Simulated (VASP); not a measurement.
# Si3N in VASP: notebook

Si3N is run at these levels: PBE+D3(BJ); tasks: single point.

Everything below comes from runs of VASP 6.6.1. Logs are shortened: lines on timing, memory, paths and dates and some standing lists are left out, and cuts for length are marked.

## 1. The cell of the first run

The cell holds a slab with vacuum, 8 atoms: a = 3.833 Å, b = 5.421 Å, c = 22.488 Å, α = 90.00°, β = 90.00°, γ = 90.00°.

## 2. Single point, PBE+D3(BJ)

INCAR

```
SYSTEM = Si3N
  PREC = Accurate
  ENCUT = 1000
  EDIFF = 1E-6
  ISMEAR = 0
  SIGMA = 0.05
  LREAL = .FALSE.
  LASPH = .TRUE.
  NELM = 120
  ALGO = Normal
  ISIF = 2
  LWAVE = .FALSE.
  LCHARG = .FALSE.
  LDIPOL = .TRUE.
  IDIPOL = 3
  DIPOL = 0.5 0.5 0.321
  GGA = PE
  IVDW = 12
  NBANDS = 27
  GGA_COMPAT = .FALSE.
  NELMDL = -8
```

KPOINTS

```
regular mesh
0
G
  7 5 1
  0 0 0
```

POSCAR

```
Si3N
1.0
    3.8333442755      0.0000000000      0.0000000000
    0.0000000000      5.4211674636      0.0000000000
    0.0000000000      0.0000000000     22.4877586337
Si N
6 2
Direct
    0.5000000000      0.0000000000      0.1778745523
    0.0000000000      0.2500000000      0.1778745523
    0.0000000000      0.5038839981      0.2608672216
    0.5000000000      0.7461160019      0.2608672216
    0.5000000000      0.0086033066      0.3418641564
    0.0000000000      0.2413966934      0.3418641564
    0.5000000000      0.3419366399      0.4797169344
    0.5000000000      0.3419366399      0.5286324363
```

Potentials or basis: VASP PAW PBE potentials, release 64 (Si, N_h).

Command:

```sh
$ cat potpaw_PBE.64/Si/POTCAR potpaw_PBE.64/N_h/POTCAR > POTCAR
$ mpirun -np 1 vasp_std > vasp.out
```

OUTCAR:

```text
SYSTEM = Si3N
   PREC = Accurate
   ENCUT = 1000
   EDIFF = 1E-6
   ISMEAR = 0
   LREAL = .FALSE.
   LASPH = .TRUE.
   NELM = 120
   ISIF = 2
   GGA = PE
   IVDW = 12
   NELMDL = -8
 IVDW          = 12

 ion  position               nearest neighbor table
   1  0.500  0.000  0.178-   4 2.32   2 2.35   2 2.35
   2  0.000  0.250  0.178-   3 2.32   1 2.35   1 2.35
   3  0.000  0.504  0.261-   6 2.31   2 2.32   4 2.32   4 2.32
   4  0.500  0.746  0.261-   5 2.31   1 2.32   3 2.32   3 2.32
   5  0.500  0.009  0.342-   6 2.29   6 2.29   4 2.31
   6  0.000  0.241  0.342-   5 2.29   5 2.29   3 2.31
   7  0.500  0.342  0.480-   8 1.10
   8  0.500  0.342  0.529-   7 1.10

  LATTYP: Found a simple orthorhombic cell.
 ALAT       =     3.8333442755
 B/A-ratio  =     1.4142135624
 C/A-ratio  =     5.8663550721

  Lattice vectors:

 A1 = (   3.8333442755,   0.0000000000,   0.0000000000)
 A2 = (   0.0000000000,   5.4211674636,   0.0000000000)
 A3 = (   0.0000000000,   0.0000000000,  22.4877586337)

Analysis of symmetry for initial positions (statically):
=====================================================================
 Subroutine PRICEL returns:
 Original cell was already a primitive cell.

 Routine SETGRP: Setting up the symmetry group for a
 simple orthorhombic supercell.

 Subroutine GETGRP returns: Found  2 space group operations
 (whereof  2 operations were pure point group operations)
 out of a pool of  8 trial point group operations.

The static configuration has the point symmetry C_1h.

Analysis of symmetry for dynamics (positions and initial velocities):
=====================================================================
 Subroutine PRICEL returns:
 Original cell was already a primitive cell.

 Routine SETGRP: Setting up the symmetry group for a
 simple orthorhombic supercell.

 Subroutine GETGRP returns: Found  2 space group operations
 (whereof  2 operations were pure point group operations)
 out of a pool of  8 trial point group operations.

The dynamic configuration has the point symmetry C_1h.

 Subroutine INISYM returns: Found  2 space group operations
 (whereof  2 operations are pure point group operations),
 and found     1 'primitive' translations

----------------------------------------------------------------------------------------

                                     Primitive cell

  volume of cell :     467.3226

  direct lattice vectors                    reciprocal lattice vectors
     3.833344276  0.000000000  0.000000000     0.260868821  0.000000000  0.000000000
     0.000000000  5.421167464  0.000000000     0.000000000  0.184462112  0.000000000
     0.000000000  0.000000000 22.487758634     0.000000000  0.000000000  0.044468638

  length of vectors
     3.833344276  5.421167464 22.487758634     0.260868821  0.184462112  0.044468638

  position of ions in fractional coordinates (direct lattice)
     0.500000000  0.000000000  0.177874552
     0.000000000  0.250000000  0.177874552
     0.000000000  0.503883998  0.260867222
     0.500000000  0.746116002  0.260867222
     0.500000000  0.008603307  0.341864156
     0.000000000  0.241396693  0.341864156
     0.500000000  0.341936640  0.479716934
     0.500000000  0.341936640  0.528632436

  ion indices of the primitive-cell ions
   primitive index   ion index
                 1           1
                 2           2
                 3           3
                 4           4
                 5           5
                 6           6
                 7           7
                 8           8

----------------------------------------------------------------------------------------

 KPOINTS: regular mesh

Automatic generation of k-mesh.
 Grid dimensions read from file:
 generate k-points for:    7    5    1

 Generating k-lattice:

  Cartesian coordinates                     Fractional coordinates (reciprocal lattice)
     0.037266974  0.000000000  0.000000000     0.142857143  0.000000000  0.000000000
     0.000000000  0.036892422  0.000000000     0.000000000  0.200000000  0.000000000
     0.000000000  0.000000000  0.044468638     0.000000000  0.000000000  1.000000000

  Length of vectors
     0.037266974  0.036892422  0.044468638

  Shift w.r.t. Gamma in fractional coordinates (k-lattice)
     0.000000000  0.000000000  0.000000000

 Subroutine IBZKPT returns following result:
 ===========================================

 Found     12 irreducible k-points:

 Following reciprocal coordinates:
            Coordinates               Weight
  0.000000  0.000000  0.000000      1.000000
  0.142857  0.000000  0.000000      2.000000
  0.285714  0.000000  0.000000      2.000000
  0.428571  0.000000  0.000000      2.000000
  0.000000  0.200000  0.000000      2.000000
  0.142857  0.200000  0.000000      4.000000
  0.285714  0.200000  0.000000      4.000000
  0.428571  0.200000  0.000000      4.000000
  0.000000  0.400000  0.000000      2.000000
  0.142857  0.400000  0.000000      4.000000
  0.285714  0.400000  0.000000      4.000000
  0.428571  0.400000  0.000000      4.000000
   k-points           NKPTS =     12   k-points in BZ     NKDIM =     12   number of bands    NBANDS=     27
   number of dos      NEDOS =    301   number of ions     NIONS =      8
   total plane-waves  NPLWV = 537600
   dimension x,y,z NGX =    40 NGY =   56 NGZ =  240
   dimension x,y,z NGXF=    80 NGYF=  112 NGZF=  480
   ions per type =               6   2
   NGX,Y,Z   is equivalent  to a cutoff of  17.35, 17.17, 17.74 a.u.
   NGXF,Y,Z  is equivalent  to a cutoff of  34.69, 34.35, 35.49 a.u.
 SYSTEM =  Si3N
   PREC   = accura    normal or accurate (medium, high low for compatibility)
   ISTART =      0    job   : 0-new  1-cont  2-samecut
   ICHARG =      2    charge: 1-file 2-atom 10-const
   ISPIN  =      1    spin polarized calculation?
   LNONCOLLINEAR =      F non collinear calculations
   LSORBIT =      F    spin-orbit coupling
   LASPH  =      T    aspherical Exc in radial PAW
   ENCUT  = 1000.0 eV  73.50 Ry    8.57 a.u.   9.88 13.98 57.98*2*pi/ulx,y,z
   NELM   =    120;   NELMIN=  2; NELMDL= -8     # of ELM steps
   EDIFF  = 0.1E-05   stopping-criterion for ELM
   LREAL  =      F    real-space projection
   EDIFFG = 0.1E-04   stopping-criterion for IOM
   NSW    =      0    number of steps for IOM
   IBRION =     -1    ionic relax: 0-MD 1-quasi-New 2-CG
   NFREE  =      0    steps in history (QN), initial steepest desc. (CG)
   ISIF   =      2    stress and relaxation
   ISYM   =      2    0-nonsym 1-usesym 2-fastsym
   POTIM  = 0.5000    time-step for ionic-motion
   TEBEG  =    0.0;   TEEND  =   0.0 temperature during run
   PSTRESS=    0.0 pullay stress
   NELECT =      34.0000    total number of electrons
   NUPDOWN=      -1.0000    fix difference up-down
   EMIN   =  10.00;   EMAX   =-10.00  energy-range for DOS
   EFERMI =   0.00;   METHOD = LEGACY
   ISMEAR =     0;   SIGMA  =   0.05  broadening in eV -4-tet -1-fermi 0-gaus
   EFERMI_NEDOS =   21; number of points for ismear=-14 and -15
   IALGO  =     38    algorithm
   IMIX   =      4    mixing-type and parameters
     AMIX     =   0.40;   BMIX     =  1.00
     AMIX_MAG =   1.60;   BMIX_MAG =  1.00
  volume/ion in A,a.u.               =      58.42       394.21
  Fermi-wavevector in a.u.,A,eV,Ry     =   0.683432  1.291500  6.355006  0.467080
  Thomas-Fermi vector in A             =   1.762794
   LORBIT       =      0    0 simple, 1 ext, 2 COOP (PROOUT), +10 PAW based schemes
   GGA     = PE    functional components
   LHFCALC =     F    Hartree Fock is set to
   AEXX    =    0.0000 exact exchange contribution
   IVDW    =    12    specifies the selected vdW correction
   LEPSILON=     F    determine dielectric tensor
   LRPA    =     F    only Hartree local field effects (RPA)
 non-spin polarized calculation
 Gauss-broadening in eV      SIGMA  =   0.05
  energy-cutoff  :     1000.00
  volume of cell :      467.32
 maximum number of plane-waves:     33592
 NGX is ok and might be reduce to    40

 number of electron      34.0000000 magnetization

 dipolmoment           0.000000      0.000000     -0.004525 electrons x Angstroem

 Free energy of the ion-electron system (eV)
  ---------------------------------------------------
  ext. energy  EPLUGINS =         0.00000000
  ---------------------------------------------------
  free energy    TOTEN  =       -45.17706604 eV

  energy without entropy =      -45.17018661  energy(sigma->0) =      -45.17362633

 E-fermi :  -1.6865     XC(G=0):  -3.8091

 val. band max:       -1.7025349475   @ k =   0.2857   0.2000   0.0000
 cond. band min:      -1.6734951417   @ k =   0.2857   0.4000   0.0000
 fundamental gap:      0.0290398058
 Fermi energy:        -1.6865468707

 k-point     1 :       0.0000    0.0000    0.0000
  band No.  band energies     occupation
      1     -25.3683      2.00000
      2     -13.1083      2.00000
      3     -11.2804      2.00000
      4     -10.6893      2.00000
      5      -9.7985      2.00000
      6      -8.7687      2.00000
[... 19 lines left out ...]
     26       1.7643      0.00000
     27       2.4654      0.00000

 k-point     2 :       0.1429    0.0000    0.0000
  band No.  band energies     occupation
      1     -25.3650      2.00000
      2     -12.9281      2.00000
      3     -11.1014      2.00000
      4     -10.6654      2.00000
      5      -9.6084      2.00000
      6      -8.8766      2.00000
[... 19 lines left out ...]
     26       2.2694      0.00000
     27       2.6513      0.00000

 k-point     3 :       0.2857    0.0000    0.0000
  band No.  band energies     occupation
      1     -25.3575      2.00000
      2     -12.3959      2.00000
      3     -10.7100      2.00000
      4     -10.4680      2.00000
      5      -9.4288      2.00000
      6      -9.0414      2.00000
[... 19 lines left out ...]
     26       2.6470      0.00000
     27       3.2913      0.00000

 k-point     4 :       0.4286    0.0000    0.0000
  band No.  band energies     occupation
      1     -25.3514      2.00000
      2     -11.5452      2.00000
      3     -10.6404      2.00000
      4     -10.4633      2.00000
      5      -9.6169      2.00000
      6      -8.9134      2.00000
[... 19 lines left out ...]
     26       2.8511      0.00000
     27       3.4061      0.00000

 k-point     5 :       0.0000    0.2000    0.0000
  band No.  band energies     occupation
      1     -25.3683      2.00000
      2     -12.9426      2.00000
      3     -11.2315      2.00000
      4     -10.7134      2.00000
      5     -10.5889      2.00000
      6      -8.7624      2.00000
[... 19 lines left out ...]
     26       1.9891      0.00000
     27       2.6474      0.00000

 k-point     6 :       0.1429    0.2000    0.0000
  band No.  band energies     occupation
      1     -25.3649      2.00000
      2     -12.7642      2.00000
      3     -11.0553      2.00000
      4     -10.6673      2.00000
      5     -10.4634      2.00000
      6      -8.7530      2.00000
[... 84 lines left out ...]
      1     -25.3681      2.00000
      2     -12.4538      2.00000
      3     -11.6702      2.00000
      4     -11.1036      2.00000
      5     -10.6734      2.00000
      6      -8.7752      2.00000
[... 19 lines left out ...]
     26       2.6282      0.00000
     27       2.6909      0.00000

 k-point    10 :       0.1429    0.4000    0.0000
  band No.  band energies     occupation
      1     -25.3648      2.00000
      2     -12.2816      2.00000
      3     -11.5092      2.00000
      4     -10.9315      2.00000
      5     -10.6464      2.00000
      6      -8.7651      2.00000
[... 19 lines left out ...]
     26       2.4793      0.00000
     27       2.7547      0.00000

 k-point    11 :       0.2857    0.4000    0.0000
  band No.  band energies     occupation
      1     -25.3573      2.00000
      2     -11.7853      2.00000
      3     -11.0736      2.00000
      4     -10.6685      2.00000
      5     -10.3308      2.00000
      6      -8.7964      2.00000
[... 19 lines left out ...]
     26       2.9379      0.00000
     27       3.5689      0.00000

 k-point    12 :       0.4286    0.4000    0.0000
  band No.  band energies     occupation
      1     -25.3512      2.00000
      2     -11.0750      2.00000
      3     -10.6862      2.00000
      4     -10.6154      2.00000
      5      -9.4822      2.00000
      6      -8.9106      2.00000
[... 19 lines left out ...]
     26       2.7563      0.00000
     27       3.2553      0.00000

------------------------ aborting loop because EDIFF is reached ----------------------------------------

 vacuum level on the upper side and lower side of the slab       (xc-potential included)        -0.130        -0.088

 Edisp (eV)   -1.63968

 E8    (eV) :    -0.6950

  FORCE on cell =-STRESS in cart. coord.  units (eV):
  Direction    XX          YY          ZZ          XY          YZ          ZX
  --------------------------------------------------------------------------------------
  -------------------------------------------------------------------------------------
  Total       0.21710     0.24933     1.04183     0.00000     0.05934     0.00000
  in kB       0.74432     0.85482     3.57184     0.00000     0.20345     0.00000
  external pressure =        1.72 kB  Pullay stress =        0.00 kB

 VOLUME and BASIS-vectors are now :
 -----------------------------------------------------------------------------
  energy-cutoff  :     1000.00
  volume of cell :      467.32
      direct lattice vectors                 reciprocal lattice vectors
     3.833344276  0.000000000  0.000000000     0.260868821  0.000000000  0.000000000
     0.000000000  5.421167464  0.000000000     0.000000000  0.184462112  0.000000000
     0.000000000  0.000000000 22.487758634     0.000000000  0.000000000  0.044468638

 POSITION                                       TOTAL-FORCE (eV/Angst)
 -----------------------------------------------------------------------------------
      1.91667      0.00000      4.00000         0.000000      0.553050     -0.058498
      0.00000      1.35529      4.00000         0.000000     -0.557122     -0.038857
      0.00000      2.73164      5.86632         0.000000     -0.072737     -0.012970
      1.91667      4.04482      5.86632         0.000000      0.098350      0.006523
      1.91667      0.04664      7.68776         0.000000     -0.023631      0.042540
      0.00000      1.30865      7.68776         0.000000     -0.030185      0.010681
      1.91667      1.85370     10.78776         0.000000      0.040740     -0.438341
      1.91667      1.85370     11.88776         0.000000     -0.008465      0.488922
 -----------------------------------------------------------------------------------
    total drift:                                0.000000     -0.000083      0.000025

  FREE ENERGIE OF THE ION-ELECTRON SYSTEM (eV)
  ---------------------------------------------------
  free  energy   TOTEN  =       -46.8167415261 eV

  energy  without entropy=      -46.8098620964  energy(sigma->0) =      -46.81330181

 vacuum level on the upper side and lower side of the slab         3.037         3.074
```

It took 24 min on 1 thread of AMD EPYC 7R43 (Zen 3), shared host; peak memory 1.1 GiB.

Results:

```
Free energy                : -46.8167 eV
Largest force              : 0.558 eV/Å
Band gap on the k mesh     : zero (bands 17 and 18 overlap by 0.28 eV)
Dispersion energy per atom : -0.205 eV
```

Forces on the atoms (eV/Å):
```
Si   0.000  0.553 -0.058
Si   0.000 -0.557 -0.039
Si   0.000 -0.073 -0.013
Si   0.000  0.098  0.007
Si   0.000 -0.024  0.043
Si   0.000 -0.030  0.011
N    0.000  0.041 -0.438
N    0.000 -0.008  0.489
```

Levels at points of the mesh, in eV from the Fermi level:
```csv
k point,band 15,band 16,band 17,band 18,band 19,band 20
"(0.00, 0.00, 0.00)",-0.68,-0.41,-0.31,0.26,1.19,2.08
```

## 3. Single point, PBE+D3(BJ)

INCAR

```
PREC     = Accurate       # precision mode
ENCUT    = 1000           # plane-wave cutoff, eV
EDIFF    = 1E-6           # SCF threshold, eV
ISMEAR   = 0              # smearing method
SIGMA    = 0.05           # smearing width, eV
LREAL    = False          # projectors in reciprocal space
LASPH    = True           # aspherical terms in the spheres
NELM     = 120            # most SCF steps
ALGO     = Normal         # electronic algorithm
ISIF     = 2              # what is computed and relaxed
LWAVE    = False          # write WAVECAR
LCHARG   = False          # write CHGCAR
LDIPOL   = True         
IDIPOL   = 3            
DIPOL    = 0.5 0.5 0.321
GGA      = PE             # functional
IVDW     = 12             # dispersion correction
NBANDS   = 27             # bands
GGA_COMPAT= False        
NELMDL   = -8
```

KPOINTS

```
regular mesh
0
Gamma
  7 5 1
```

POSCAR, as its differences from that of step 2:

```diff
@@ -14,3 +14,3 @@
     0.0000000000      0.2413966934      0.3418641564
-    0.5000000000      0.3419366399      0.4797169344
-    0.5000000000      0.3419366399      0.5286324363
+    1.0000000000      0.5086033066      0.4797169344
+    1.0000000000      0.5086033066      0.5286324363
```

Potentials or basis: VASP PAW PBE potentials, release 64 (Si, N_h).

Command:

```sh
$ cat potpaw_PBE.64/Si/POTCAR potpaw_PBE.64/N_h/POTCAR > POTCAR
$ mpirun -np 1 vasp_std > vasp.out
```

Wall time 19 min (1 thread of Intel Xeon Platinum 8259CL at 2.50GHz (Skylake/Cascade Lake), shared host); peak memory 1.1 GiB.

It converged, with:

```
Free energy                : -46.8107 eV
Largest force              : 0.553 eV/Å
Band gap on the k mesh     : zero (bands 17 and 18 overlap by 0.24 eV)
Dispersion energy per atom : -0.204 eV
```

Forces on the atoms (eV/Å):
```
Si   0.000  0.550 -0.054
Si   0.000 -0.547 -0.060
Si   0.000 -0.071  0.014
Si   0.000  0.091  0.005
Si   0.000 -0.004  0.105
Si   0.000 -0.062 -0.056
N    0.000  0.064 -0.406
N    0.000 -0.022  0.452
```

Levels at points of the mesh, in eV from the Fermi level:
```tsv
k point	band 15	band 16	band 17	band 18	band 19	band 20
(0.00, 0.00, 0.00)	-0.69	-0.42	-0.31	0.28	1.18	2.01
```

## 4. Single point, PBE+D3(BJ)

INCAR

```
SYSTEM = Si3N
  PREC = Accurate
  ENCUT = 1000
  EDIFF = 1E-6
  ISMEAR = 0
  SIGMA = 0.05
  LREAL = .FALSE.
  LASPH = .TRUE.
  NELM = 120
  ALGO = Normal
  ISIF = 2
  LWAVE = .FALSE.
  LCHARG = .TRUE.
  LDIPOL = .TRUE.
  IDIPOL = 3
  DIPOL = 0.5 0.5 0.321
  GGA = PE
  IVDW = 12
  LELF = .TRUE.
  LVHAR = .TRUE.
  LVACPOTAV = .TRUE.
  NBANDS = 27
  GGA_COMPAT = .FALSE.
  NELMDL = -8
```

KPOINTS

```
regular mesh
0
G
  7 5 1
  0 0 0
```

POSCAR, as its differences from that of step 3:

```diff
@@ -14,3 +14,3 @@
     0.0000000000      0.2413966934      0.3418641564
-    1.0000000000      0.5086033066      0.4797169344
-    1.0000000000      0.5086033066      0.5286324363
+    0.5000000000      0.8419366399      0.4797169344
+    0.5000000000      0.8419366399      0.5286324363
```

Command:

```sh
$ cat potpaw_PBE.64/Si/POTCAR potpaw_PBE.64/N_h/POTCAR > POTCAR
$ mpirun -np 1 vasp_std > vasp.out
```

Wall time 27 min (1 thread of AMD EPYC 7R43 (Zen 3), shared host); peak memory 1.1 GiB.

It converged, with:

```yaml
Free_energy: -46.7848 eV
Largest_force: 0.557 eV/Å
Band_gap_on_the_k_mesh: zero (bands 17 and 18 overlap by 0.26 eV)
Dispersion_energy_per_atom: -0.204 eV
```

Forces in eV/Å, atoms in the order of the input:
```
Si   0.000  0.549 -0.057
Si   0.000 -0.555 -0.049
Si   0.000 -0.106  0.002
Si   0.000  0.069  0.009
Si   0.000  0.061 -0.155
Si   0.000  0.031  0.124
N    0.000 -0.073 -0.320
N    0.000  0.024  0.445
```

Levels at points of the mesh, in eV from the Fermi level:
```csv
k point,band 13,band 14,band 15,band 16,band 17,band 18,band 19,band 20,band 21,band 22
"(0.00, 0.00, 0.00)",-2.51,-1.24,-0.70,-0.42,-0.32,0.25,1.17,2.05,2.28,2.60
```

## 5. Summary

```csv
cell,gap on the mesh (eV),largest force (eV/Å)
"as given, atomic positions A",none,0.56
"as given, atomic positions B",none,0.55
"as given, atomic positions C",none,0.56
```

Alike in all rows: task single point; level PBE+D3(BJ); potentials or basis VASP PAW PBE potentials, release 64 (Si, N_h); no spin polarisation; k mesh 7 × 5 × 1; cutoff (eV) 1000; smearing gaussian 0.05 eV.

Total energies depend on the potentials used, so only differences within one code and one set of settings carry meaning.

The gap in the log of VASP goes by the Fermi energy; the results here count the filled bands.